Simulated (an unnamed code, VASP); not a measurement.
**ZrTeSe: VASP beside the unnamed code**

```xyz
3
Lattice="3.9220 0.0000 0.0000 -1.9610 3.3966 0.0000 0.0000 0.0000 31.0863" Properties=species:S:1:pos:R:3 pbc="T T T"
Zr    0.0000    0.0000    9.1323
Se    0.0000    2.2644   10.5839
Te    1.9610    1.1322    7.2839
```

Alike in both runs: task single point; functional PBE; k mesh 12 × 12 × 1; occupations fermi-dirac, width 0.02 eV; no spin polarisation.

```csv
,VASP,unnamed code
version,VASP 6.6.1,unnamed code
potentials or method,"VASP PAW PBE potentials, release 64 (Zr_sv, Se, Te)","plane waves, PAW"
plane-wave cutoff (eV),520,420
valence electrons in the cell,24,44
```

```csv
,VASP,unnamed code,unnamed code less VASP
rms of the force components (eV/Å),0.089,0.082,-0.0066
```

Atom by atom the forces differ by 0.007 eV/Å (rms over components). VASP's potentials hold 24 valence electrons a cell and the unnamed code's 44, so a difference there can come from the potentials and not from the codes.

Neither program's run includes spin-orbit coupling.

Run times:

- unnamed code: 13 s of wall time on 2 threads of an Arm Neoverse V1, started by `dft run input.yaml --threads 2 --pin off --max-ram 2764MiB --backend cpu --events-out ev --progress --plain --runs-dir out`.

Each time is that of a single run on a shared host, so it is rough. A time includes anything else that the run computed. The unnamed code was a development build. These times show the scale of the cost.
